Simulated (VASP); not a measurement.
A run of VASP 6.6.1 is set up as follows.

The input INCAR:

```
SYSTEM = Ir
PREC = Accurate ; ENCUT = 520
EDIFF = 1E-6 ; ISMEAR = -1
SIGMA = 0.05 ; LREAL = .FALSE.
LASPH = .TRUE. ; NELM = 80
ALGO = Normal ; ISIF = 2
LWAVE = .FALSE. ; LCHARG = .FALSE.
GGA = PE ; NBANDS = 10
```

File KPOINTS:

```
regular mesh
0
G
  14 14 14
  0 0 0
```

File POSCAR:

```
Ir
1.0
    2.5699655024      0.0000000000      0.0000000000
    0.0000000000      2.5699655024      0.0000000000
    0.0000000000      0.0000000000      2.5699655024
Ir
1
Direct
    0.0000000000      0.0000000000      0.0000000000
```

Potentials or basis: VASP PAW PBE potentials, release 64 (Ir).

Command:

```sh
$ cat potpaw_PBE.64/Ir/POTCAR > POTCAR
$ mpirun -np 1 vasp_std > vasp.out
```

(1) Predict the pressure.

## Answers

(1) 0.2 GPa.

The PBE single point behind this took 8.3 s of wall time on one MPI rank of Intel Xeon 6975P-C (Granite Rapids). The host was shared, so the time is rough.
